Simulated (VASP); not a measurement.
A run of VASP 6.6.1 is set up as follows.

File POSCAR:

```
SnTe
1.0
    3.1422500000      3.1422500000      0.0000000000
   -3.1422500000      3.1422500000      0.0000000000
    0.0000000000      0.0000000000      6.2960330000
Te Sn
2 2
Direct
    0.5000000000      0.5000000000      0.0000000000
    0.0000000000      0.0000000000      0.5000000000
    0.0000000000      0.0000000000      0.0000000000
    0.5000000000      0.5000000000      0.5000000000
```

The input INCAR.step1:

```
SYSTEM = SnTe
ALGO = Normal
EDIFF = 1E-5
ENCUT = 440
GGA = PE
GGA_COMPAT = .False.
ISMEAR = -1
LASPH = .True.
LCHARG = .False.
LREAL = .False.
LWAVE = .True.
NBANDS = 28
NELM = 120
PREC = Accurate
SIGMA = 0.05
```

File INCAR.step2:

```
SYSTEM = SnTe
ALGO = Normal
EDIFF = 1E-6
ENCUT = 440
GGA_COMPAT = .False.
ISIF = 2
ISMEAR = -1
ISTART = 1
LASPH = .True.
LCHARG = .False.
LMIXTAU = .True.
LREAL = .False.
LWAVE = .False.
METAGGA = R2SCAN
NBANDS = 28
NELM = 120
PREC = Accurate
SIGMA = 0.05
```

KPOINTS

```
k-points
0
Gamma
  4 4 2
  0 0 0
```

Potentials or basis: VASP PAW PBE potentials, release 64 (Te, Sn_d).

Command:

```console
$ cat potpaw_PBE.64/Te/POTCAR potpaw_PBE.64/Sn_d/POTCAR > POTCAR
$ cp INCAR.step1 INCAR
$ mpirun -np 1 vasp_std > vasp.out
$ cp INCAR.step2 INCAR
$ mpirun -np 1 vasp_std > vasp.out
```

Problem. What does it give for the band gap on the k mesh?

Solution. 0.01 eV.

Problem. Estimate the pressure.

Solution. 2.2 GPa.

Stress tensor (GPa, compression positive):
```
0.14 0.00 0.00
0.00 0.14 0.00
0.00 0.00 6.18
```

Caveat: the k points lie up to 0.50 Å⁻¹ apart; the smearing spreads over this small gap; semilocal functionals underestimate gaps, and a narrow one can read as zero; the PAW data sets were made with another functional, which shifts forces and pressure a little; spin-orbit coupling is left out, which moves the levels of the heavy elements. A k mesh can miss the band edges.

Cost: the r2SCAN single point behind this (4 atoms in its input) needed 4 min on one MPI rank of Intel Xeon 8481C. The host was shared with other jobs, which can slow a run.
